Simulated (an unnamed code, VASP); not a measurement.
## One calculation of InB5, two programs

```xyz
6
Lattice="3.3400 0.0000 0.0000 -1.6700 2.8925 0.0000 0.0000 0.0000 6.8223" Properties=species:S:1:pos:R:3 pbc="T T T"
In    0.0000    0.0000    3.4111
B     1.6700    0.0000    0.0000
B    -0.8350    1.4462    0.0000
B     0.8350    1.4462    0.0000
B     0.0000    0.0000    5.6444
B     0.0000    0.0000    1.1778
```

Alike in both runs: functional PBE; k mesh 6 × 6 × 4; occupations gaussian, width 0.1 eV; no spin polarisation.

The unnamed code relaxed the structure, and its values are those at the end. VASP's run is a single point on that final structure, the one shown.

```csv
,VASP,unnamed code
version,VASP 6.6.1,unnamed code
potentials or method,"VASP PAW PBE potentials, release 64 (In_d, B)","scalar-relativistic, plane waves, PAW"
plane-wave cutoff (eV),500,420
valence electrons in the cell,28,28
```

VASP gave:

| Property | Result |
| --- | --- |
| gap on the k mesh at the Fermi level (eV) | none |
| pressure (GPa) | 0.0 |
| rms of the force components (eV/Å) | 0.005 |

Task: Estimate the unnamed code's values.

Result: gap on the k mesh at the Fermi level (eV): none; pressure (GPa): 0.0; rms of the force components (eV/Å): 0.002.

A gap of «none» marks a metal or a gap that the smearing closes.

The k mesh is coarse, so the values compare programs but aren't converged.

Run times:

- unnamed code: 18 s of wall time on 1 thread of an Arm Neoverse V2, started by `dft run input.yaml --threads 1 --pin off --max-ram 2560MiB --backend cpu --events-out ev --progress --plain --runs-dir out`.

Each time is that of a single run on a shared host, so it is rough. The unnamed code's time covers its whole relaxation, of 10 steps. The unnamed code was a development build.
